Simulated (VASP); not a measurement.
A run of VASP 6.6.1 is set up as follows.

INCAR

```
SYSTEM = K
PREC = Accurate
ENCUT = 520
EDIFF = 1E-7
ISMEAR = 0
SIGMA = 0.1
LREAL = .False.
LASPH = .True.
NELM = 80
ALGO = Fast
ISIF = 2
LWAVE = .False.
LCHARG = .False.
GGA = PE
NBANDS = 36
```

The input KPOINTS:

```
regular mesh
0
Gamma
  12 12 2
  0 0 0
```

Contents of POSCAR:

```
K
1.0
    4.7094780161      0.0000000000      0.0000000000
   -2.3547390081      4.0785276005      0.0000000000
    0.0000000000      0.0000000000     23.0780641437
K
6
Direct
    0.0000000000      0.0000000000      0.0000000000
    0.3333333333      0.6666666667      0.1666666667
    0.6666666667      0.3333333333      0.3333333333
    0.0000000000      0.0000000000      0.5000000000
    0.6666666667      0.3333333333      0.6666666667
    0.3333333333      0.6666666667      0.8333333333
```

Potentials or basis: VASP PAW PBE potentials, release 64 (K_sv).

The run is started by

```bash
$ cat potpaw_PBE.64/K_sv/POTCAR > POTCAR
$ mpirun -np 1 vasp_std > vasp.out
```

Q: Estimate the pressure.

A: 0.0 GPa.

Q: Estimate the band gap on the k mesh.

A: Zero (bands 27 and 28 overlap by 2.32 eV).

Run time: the PBE single point behind this (6 atoms in its input) took 37 min of wall time on one MPI rank of Intel Xeon 8259CL. The host was shared with other jobs, which can slow a run.
